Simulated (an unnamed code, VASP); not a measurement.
**BaY2: VASP beside the unnamed code**

```xyz
6
Lattice="6.3768 0.0000 0.0000 0.0000 6.3768 0.0000 0.0000 0.0000 6.2162" Properties=species:S:1:pos:R:3 pbc="T T T"
Ba    0.0000    0.0000    0.0000
Ba    3.1884    3.1884    3.1081
Y     2.0992    2.0992    0.0000
Y     1.0892    5.2876    3.1081
Y     4.2776    4.2776    0.0000
Y     5.2876    1.0892    3.1081
```

Alike in both runs: functional PBE; k mesh 4 × 4 × 4; occupations gaussian, width 0.1 eV; no spin polarisation.

The unnamed code relaxed the structure, and its values are those at the end. VASP's run is a single point on that final structure, the one shown.

```csv
,VASP,unnamed code
version,VASP 6.6.1,unnamed code
potentials or method,"VASP PAW PBE potentials, release 64 (Ba_sv, Y_sv)","scalar-relativistic, plane waves, PAW"
plane-wave cutoff (eV),500,420
valence electrons in the cell,64,64
```

VASP gave:

```
gap on the k mesh at the Fermi level (eV) : none
pressure (GPa)                            : 0.3
rms of the force components (eV/Å)        : 0.016
```

Which values does the unnamed code return?

gap on the k mesh at the Fermi level (eV): none; pressure (GPa): 0.0; rms of the force components (eV/Å): 0.003.

A gap of «none» marks a metal or a gap that the smearing closes. With one functional, cell and mesh, what is left measures potentials, basis and numerics.

Spin-orbit coupling is off throughout.

Time and hardware:

- unnamed code: 165 s of wall time on 1 thread of an Arm Neoverse V2, started by `dft run input.yaml --threads 1 --pin off --max-ram 2560MiB --backend cpu --events-out ev --progress --plain --runs-dir out`.

Each run was timed once on a shared host, so it is rough. The unnamed code's time covers its whole relaxation, of 14 steps. The unnamed code was a development build. These times show the scale of the cost.
